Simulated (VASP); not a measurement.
Here is a VASP 6.6.1 calculation.

Contents of INCAR:

```
SYSTEM = Ti
  ALGO = Normal
  EDIFF = 1E-6
  ENCUT = 520
  GGA = PE
  ISIF = 2
  ISMEAR = -1
  ISPIN = 2
  LASPH = .True.
  LCHARG = .True.
  LELF = .True.
  LMAXMIX = 4
  LORBIT = 11
  LREAL = .False.
  LVHAR = .True.
  LWAVE = .False.
  MAGMOM = 2
  NBANDS = 16
  NELM = 150
  PREC = Accurate
  SIGMA = 0.05
```

Contents of KPOINTS:

```
k-points
0
Gamma
  1 1 1
  0 0 0
```

The input POSCAR:

```
Ti
1.0
   10.0000000000      0.0000000000      0.0000000000
    0.0000000000     10.0000000000      0.0000000000
    0.0000000000      0.0000000000     10.0000000000
Ti
1
Direct
    0.0000000000      0.0000000000      0.0000000000
```

Potentials or basis: VASP PAW PBE potentials, release 64 (Ti_sv).

The run is started by

```sh
$ cat potpaw_PBE.64/Ti_sv/POTCAR > POTCAR
$ mpirun -np 1 vasp_gam > vasp.out
```

Question: What does it give for the gap between the frontier levels?

Answer: 0.03 eV.

Question: Estimate the net moment.

Answer: 3.28 μB per cell.

Question: What does it give for the site moments?

Answer: Ti +2.18 μB.

The PBE single point behind this took 5.9 min on one MPI rank of Intel Xeon 8259CL. The host was shared with other jobs.
